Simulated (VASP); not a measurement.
# AlN (F-43m) in VASP: vibrations by perturbation theory with PBE

Aim: the vibrations by perturbation theory of AlN with PBE.

Everything below comes from runs of VASP 6.6.1. Logs are shortened: lines on timing, memory, paths and dates and some standing lists are left out, and cuts for length are marked.

### Step 1. The cell of the first run

The structure is cubic, space group F-43m (No. 216). The conventional cell has a = 4.403 Å, b = 4.403 Å, c = 4.403 Å, α = 90.00°, β = 90.00°, γ = 90.00°. Al (site symmetry -43m) has 4 N at 1.91 Å within 2.5 Å. Within 2.5 Å of N (site symmetry -43m) lie 4 Al at 1.91 Å.

### Step 2. Vibrations by perturbation theory, PBE

The input, INCAR:

```
SYSTEM = AlN
PREC = Accurate ; ENCUT = 600
EDIFF = 1E-8 ; ISMEAR = 0
SIGMA = 0.01 ; LREAL = .False.
LASPH = .True. ; NELM = 120
ALGO = Normal ; ISIF = 2
LWAVE = .False. ; LCHARG = .False.
GGA = PE ; NBANDS = 11
IBRION = 8 ; NSW = 1
LEPSILON = .True. ; GGA_COMPAT = .False.
```

The input, KPOINTS:

```
Automatic mesh
0
Gamma
  10 10 10
  0 0 0
```

The input, POSCAR:

```
AlN
1.0
    0.0000000000      2.2012582248      2.2012582248
    2.2012582248      0.0000000000      2.2012582248
    2.2012582248      2.2012582248      0.0000000000
Al N
1 1
Direct
    0.0000000000      0.0000000000      0.0000000000
    0.2500000000      0.2500000000      0.2500000000
```

Potentials or basis: VASP PAW PBE potentials, release 64 (Al, N).

Command:

```bash
> cat potpaw_PBE.64/Al/POTCAR potpaw_PBE.64/N/POTCAR > POTCAR
> mpirun -np 1 vasp_std > vasp.out
```

OUTCAR:

```text
SYSTEM = AlN
   PREC = Accurate
   ENCUT = 600
   EDIFF = 1E-8
   ISMEAR = 0
   LREAL = .False.
   LASPH = .True.
   NELM = 120
   ISIF = 2
   GGA = PE
   IBRION = 8
   NSW = 1
   LEPSILON = .True.

 ion  position               nearest neighbor table
   1  0.000  0.000  0.000-   2 1.91   2 1.91   2 1.91   2 1.91
   2  0.250  0.250  0.250-   1 1.91   1 1.91   1 1.91   1 1.91

  LATTYP: Found a face centered cubic cell.
 ALAT       =     4.4025164496

  Lattice vectors:

 A1 = (   0.0000000000,   2.2012582248,   2.2012582248)
 A2 = (   2.2012582248,   0.0000000000,   2.2012582248)
 A3 = (   2.2012582248,   2.2012582248,   0.0000000000)

Analysis of symmetry for initial positions (statically):
=====================================================================
 Subroutine PRICEL returns:
 Original cell was already a primitive cell.

 Routine SETGRP: Setting up the symmetry group for a
 face centered cubic supercell.

 Subroutine GETGRP returns: Found 24 space group operations
 (whereof 24 operations were pure point group operations)
 out of a pool of 48 trial point group operations.

The static configuration has the point symmetry T_d .

Analysis of symmetry for dynamics (positions and initial velocities):
=====================================================================
 Subroutine PRICEL returns:
 Original cell was already a primitive cell.

 Routine SETGRP: Setting up the symmetry group for a
 face centered cubic supercell.

 Subroutine GETGRP returns: Found 24 space group operations
 (whereof 24 operations were pure point group operations)
 out of a pool of 48 trial point group operations.

The dynamic configuration has the point symmetry T_d .

 Subroutine INISYM returns: Found 24 space group operations
 (whereof 24 operations are pure point group operations),
 and found     1 'primitive' translations

----------------------------------------------------------------------------------------

                                     Primitive cell

  volume of cell :      21.3326

  direct lattice vectors                    reciprocal lattice vectors
     0.000000000  2.201258225  2.201258225    -0.227142820  0.227142820  0.227142820
     2.201258225  0.000000000  2.201258225     0.227142820 -0.227142820  0.227142820
     2.201258225  2.201258225  0.000000000     0.227142820  0.227142820 -0.227142820

  length of vectors
     3.113049236  3.113049236  3.113049236     0.393422904  0.393422904  0.393422904

  position of ions in fractional coordinates (direct lattice)
     0.000000000  0.000000000  0.000000000
     0.250000000  0.250000000  0.250000000

  ion indices of the primitive-cell ions
   primitive index   ion index
                 1           1
                 2           2

----------------------------------------------------------------------------------------

 KPOINTS: Automatic mesh

Automatic generation of k-mesh.
 Grid dimensions read from file:
 generate k-points for:   10   10   10

 Generating k-lattice:

[... 485 lines left out ...]

 Free energy of the ion-electron system (eV)
  ---------------------------------------------------
  ---------------------------------------------------
  free energy    TOTEN  =        -0.23552693 eV

  energy without entropy =       -0.23552693

------------------------ aborting loop because EDIFF is reached ----------------------------------------

--------------------------------------- Ionic step        2  -------------------------------------------

------------------------ aborting loop because EDIFF is reached ----------------------------------------

--------------------------------------- Ionic step        3  -------------------------------------------

------------------------ aborting loop because EDIFF is reached ----------------------------------------

 PIEZOELECTRIC TENSOR FIELD DIRECTION 3  (e Angst)
 -----------------------------------------------------------------------------
    -0.00042 -0.84067  0.00000           ( -0.00000 -0.00437  0.00000)
    -0.84067 -0.00042  0.00000           ( -0.00437 -0.00000  0.00000)
     0.00000  0.00000  0.00043           (  0.00000  0.00000 -0.00000)

 PIEZOELECTRIC TENSOR FIELD DIRECTION 3  (C/m^2)
 -----------------------------------------------------------------------------
    -0.00031 -0.63138  0.00000
    -0.63138 -0.00031  0.00000
     0.00000  0.00000  0.00033

--------------------------------------- Ionic step        4  -------------------------------------------

------------------------ aborting loop because EDIFF is reached ----------------------------------------

[... ionic steps 5 to 6 ...]

--------------------------------------- Ionic step        7  -------------------------------------------

 Free energy of the ion-electron system (eV)
  ---------------------------------------------------
  ---------------------------------------------------
  free energy    TOTEN  =        -0.23794506 eV

  energy without entropy =       -0.23794506

------------------------ aborting loop because EDIFF is reached ----------------------------------------

 INTERNAL STRAIN TENSOR  FOR ION    2  DIRECTION 1   (eV/Angst):
 -----------------------------------------------------------------------------
    -0.00699  0.00000  0.00000
     0.00000  0.00382 -8.01996
     0.00000 -8.01996  0.00382

 MACROSCOPIC STATIC DIELECTRIC TENSOR (including local field effects in DFT)
 ------------------------------------------------------
           4.622721    -0.000000     0.000000
           0.000000     4.622721    -0.000000
          -0.000000     0.000000     4.622721
 ------------------------------------------------------

 PIEZOELECTRIC TENSOR (including local field effects)  for field in x, y, z        (e  Angst)
          XX          YY          ZZ          XY          YZ          ZX
  --------------------------------------------------------------------------------
  x    -0.00000     0.00000    -0.00000     0.00000    -0.84032     0.00000
  y     0.00000     0.00000     0.00000     0.00000     0.00000    -0.84032
  z    -0.00000     0.00000     0.00000    -0.84032     0.00000     0.00000

 PIEZOELECTRIC TENSOR (including local field effects)  for field in x, y, z        (C/m^2)
          XX          YY          ZZ          XY          YZ          ZX
  --------------------------------------------------------------------------------
  x    -0.00000     0.00000    -0.00000     0.00000    -0.63112     0.00000
  y     0.00000     0.00000     0.00000     0.00000     0.00000    -0.63112
  z    -0.00000     0.00000     0.00000    -0.63112     0.00000     0.00000

 BORN EFFECTIVE CHARGES (including local field effects) (in |e|, cummulative output)
 ---------------------------------------------------------------------------------
 ion    1
    1     2.53724     0.00000     0.00000
    2    -0.00000     2.53724    -0.00000
    3     0.00000    -0.00000     2.53724
 ion    2
    1    -2.53724    -0.00000    -0.00000
    2     0.00000    -2.53724     0.00000
    3    -0.00000     0.00000    -2.53724

 INTERNAL STRAIN TENSOR FOR ION    2 for displacements in x,y,z  (eV/Angst):
          X           Y           Z          XY          YZ          ZX
  --------------------------------------------------------------------------------
  x     0.00000     0.00000     0.00000     0.00000    -8.01996     0.00000
  y     0.00000     0.00000     0.00000     0.00000     0.00000    -8.01996
  z     0.00000     0.00000     0.00000    -8.01996     0.00000     0.00000

 SECOND DERIVATIVES (NOT SYMMETRIZED)
 ------------------------------------
               1X          1Y          1Z          2X          2Y          2Z
  1X   -13.719531    0.000000    0.000000   13.719531    0.000000    0.000000
  1Y     0.000000  -13.719531    0.000000    0.000000   13.719531    0.000000
  1Z     0.000000    0.000000  -13.719531    0.000000    0.000000   13.719531
  2X    13.721948    0.000000    0.000000  -13.721948    0.000000    0.000000
  2Y     0.000000   13.721948    0.000000    0.000000  -13.721948    0.000000
  2Z     0.000000    0.000000   13.721948    0.000000    0.000000  -13.721948

 Eigenvectors and eigenvalues of the dynamical matrix
 ----------------------------------------------------

   1 f  =   19.073640 THz   119.843212 2PiTHz  636.228132 cm-1    78.882199 meV
             X         Y         Z           dx          dy          dz
      0.000000  0.000000  0.000000     0.000000    0.584464    0.000000
      1.100629  1.100629  1.100629     0.000000   -0.811420    0.000000
[... 21 lines left out ...]
   6 f/i=    0.000797 THz     0.005008 2PiTHz    0.026586 cm-1     0.003296 meV
             X         Y         Z           dx          dy          dz
      0.000000  0.000000  0.000000     0.000000    0.000000    0.811420
      1.100629  1.100629  1.100629     0.000000    0.000000    0.584464

--------------------------------------------------------------------------------------------------------

 MACROSCOPIC STATIC DIELECTRIC TENSOR IONIC CONTRIBUTION
 ------------------------------------------------------
           3.979859     0.000000     0.000000
           0.000000     3.979859    -0.000000
           0.000000    -0.000000     3.979859
 ------------------------------------------------------

 ELASTIC MODULI CONTR FROM IONIC RELAXATION (kBar)
 Direction    XX          YY          ZZ          XY          YZ          ZX
 --------------------------------------------------------------------------------
 XX           0.0000      0.0000      0.0000      0.0000      0.0000      0.0000
 YY           0.0000      0.0000      0.0000      0.0000      0.0000      0.0000
 ZZ           0.0000      0.0000      0.0000      0.0000      0.0000      0.0000
 XY           0.0000      0.0000      0.0000   -329.1197     -0.0000      0.0000
 YZ           0.0000      0.0000      0.0000     -0.0000   -329.1197     -0.0000
 ZX           0.0000      0.0000      0.0000      0.0000     -0.0000   -329.1197
 --------------------------------------------------------------------------------

 PIEZOELECTRIC TENSOR IONIC CONTR  for field in x, y, z        (C/m^2)
          XX          YY          ZZ          XY          YZ          ZX
  --------------------------------------------------------------------------------
  x     0.00000     0.00000     0.00000     0.00000     1.07692     0.00000
  y     0.00000     0.00000     0.00000    -0.00000     0.00000     1.07692
  z     0.00000     0.00000     0.00000     1.07692     0.00000    -0.00000
```

It took 8.5 min on 1 thread of Intel Xeon 8481C, shared host; peak memory 0.26 GiB.

Results:

```
Electronic dielectric tensor (diagonal)                 : 4.62
Born charges (mean of the diagonal)                     : Al +2.54; N -2.54 e
Highest phonon frequency at Γ, LO-TO splitting left out : 636 cm⁻¹
```

Phonon frequencies in cm⁻¹ (negative: imaginary):
```csv
q point,frequencies
"(0.000, 0.000, 0.000)",0 0 0 636 636 636
```

Electronic dielectric tensor:
```
4.62 0.00 0.00
0.00 4.62 0.00
0.00 0.00 4.62
```

Born effective charge tensors (e):
atom 1, Al
```
2.54 0.00 0.00
0.00 2.54 0.00
0.00 0.00 2.54
```
atom 2, N
```
-2.54  0.00  0.00
 0.00 -2.54  0.00
 0.00  0.00 -2.54
```
